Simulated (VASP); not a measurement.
# SiGe7: single point with PBE

The system is SiGe7.

```
Si Ge
1.0
     4.04500    0.00000    0.00000
     0.00000    4.04500    0.00000
     0.00000    0.00000   11.43565
Si Ge
1 7
Direct
  0.00000 0.00000 0.00000
  0.00000 0.50000 0.87968
  0.50000 0.50000 0.75280
  0.50000 0.00000 0.62647
  0.00000 0.00000 0.50000
  0.50000 0.00000 0.12032
  0.50000 0.50000 0.24720
  0.00000 0.50000 0.37353
```

```
Program                : VASP 6.6.1
Task                   : single point
Functional             : PBE
Potentials or basis    : VASP PAW PBE potentials, release 64 (Si, Ge_d)
Cutoff                 : 520 eV
k mesh                 : 6 × 6 × 2
Occupations            : gaussian, width 0.2 eV
Spin                   : no spin polarisation
Dipole correction      : no
Further INCAR settings : ALGO = Normal; EDIFF = 1e-07; NBANDS = 61
```

```yaml
Pressure: 0.0 GPa
Largest_force: 0.006 eV/Å
Band_gap_on_the_k_mesh: zero (filled and empty bands touch)
```

Forces on the atoms (eV/Å):
```
Si   0.000  0.000  0.000
Ge   0.000  0.000  0.006
Ge   0.000  0.000  0.002
Ge   0.000  0.000 -0.002
Ge   0.000  0.000  0.000
Ge   0.000  0.000 -0.006
Ge   0.000  0.000 -0.002
Ge   0.000  0.000  0.002
```

Stress tensor (GPa, compression positive):
```
 0.10  0.00  0.00
 0.00  0.10  0.00
 0.00  0.00 -0.19
```

Levels at points of the mesh, in eV from the Fermi level:
```tsv
k point	band 47	band 48	band 49	band 50	band 51	band 52	band 53	band 54	band 55	band 56
(0.00, 0.00, 0.00)	-1.88	-1.88	-0.07	-0.06	-0.04	-0.04	0.60	0.79	1.04	1.13
(0.50, 0.00, 0.00)	-1.38	-1.37	-1.35	-1.31	-1.27	0.05	0.26	1.79	1.98	3.54
(0.50, 0.50, 0.00)	-3.72	-2.98	-2.94	-2.94	-2.90	0.63	0.73	0.73	0.97	4.11
(0.00, 0.00, 0.50)	-2.21	-0.92	-0.92	-0.79	-0.79	0.46	0.66	1.51	1.55	1.87
(0.50, 0.00, 0.50)	-2.60	-1.70	-1.34	-1.31	-1.31	1.29	1.33	1.36	1.39	3.52
(0.50, 0.50, 0.50)	-3.41	-3.35	-3.35	-3.34	-3.32	1.69	1.81	1.81	1.92	1.94
```

It took 2.2 min on 1 thread of AMD EPYC 9R45 96-Core Processor (Zen 5), on a shared host, peak memory 0.32 GiB.

Caveat: semilocal functionals underestimate gaps, and a narrow one can read as zero.
